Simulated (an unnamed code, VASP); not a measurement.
## CdS in VASP and in the unnamed code

Contents of INCAR:

```
SYSTEM = CdS
  ALGO = Normal
  EDIFF = 1E-6
  ENCUT = 500
  GGA = PS
  GGA_COMPAT = .False.
  ISIF = 2
  ISMEAR = 0
  LASPH = .True.
  LCHARG = .False.
  LREAL = .False.
  LWAVE = .False.
  NBANDS = 16
  NELM = 120
  PREC = Accurate
  SIGMA = 0.05
```

File KPOINTS:

```
k-points
0
Gamma
  12 12 12
  0 0 0
```

The input POSCAR:

```
CdS
1.0
   -0.2631825940      2.4892079004      2.7138726108
    2.4892079004     -0.2631825940      2.7138726108
    2.5564145864      2.5564145864     -0.3303892800
Cd S
1 1
Direct
    0.0172080635      0.0172080635     -0.0090004430
    0.4827919365      0.4827919365      0.5090004430
```

Input for the unnamed code:

```yaml
crystal:
  lattice:
    - [-0.263182594, 2.4892079004, 2.7138726108]
    - [2.4892079004, -0.263182594, 2.7138726108]
    - [2.5564145864, 2.5564145864, -0.33038928]
  atoms:
    - { symbol: Cd, position: [0.0172080635, 0.0172080635, -0.009000443] }
    - { symbol: S, position: [0.4827919365, 0.4827919365, 0.509000443] }
basis:
  ecutwfc: 420
kpoints:
  mp_grid: { grid: [12, 12, 12] }
hamiltonian:
  xc: pbesol
scf:
  occupations: { method: gaussian, width: 0.05 }
output:
  forces: true
  stress: true
  eigenvalues: true
```

Alike in both runs: task single point; functional PBEsol; k mesh 12 × 12 × 12; occupations gaussian, width 0.05 eV; no spin polarisation.

|  | VASP | unnamed code |
| --- | --- | --- |
| version | VASP 6.6.1 | unnamed code |
| potentials or method | VASP PAW PBE potentials, release 64 (Cd, S) | scalar-relativistic, plane waves, PAW |
| plane-wave cutoff (eV) | 500 | 420 |
| valence electrons in the cell | 18 | 26 |

The unnamed code gave:

```
gap on the k mesh at the Fermi level (eV)                     : none
pressure (GPa)                                                : -0.8
traceless stress, the component that is largest in VASP (GPa) : 3.12
rms of the force components (eV/Å)                            : 0.057
```

Question: Estimate VASP's values.

Answer: gap on the k mesh at the Fermi level (eV): none; pressure (GPa): -0.3; traceless stress, the component that is largest in VASP (GPa): 3.07; rms of the force components (eV/Å): 0.053.

VASP's potentials were made for PBE, not for PBEsol. Atom by atom the forces differ by 0.004 eV/Å (rms over components). A gap of «none» marks a metal or a gap that the smearing closes. VASP's potentials hold 18 valence electrons a cell and the unnamed code's 26, so a difference there can come from the potentials and not from the codes.

How long it took:

|  | VASP | unnamed code |
| --- | --- | --- |
| wall time | not given | 40 s |
| run on | 1 core | 1 thread |
| processor | AMD EPYC 7R43 (Zen 3) | not recorded |
| launch command | `mpirun -np 1 vasp_std > vasp.out` | `dft run input.yaml --threads 1 --pin off --max-ram 1331MiB --backend cpu --events-out ev --progress --plain --runs-dir out` |

Each time is that of a single run on a shared host, so it is rough. A time includes anything else that the run computed. The unnamed code was a development build. These times show the scale of the cost.
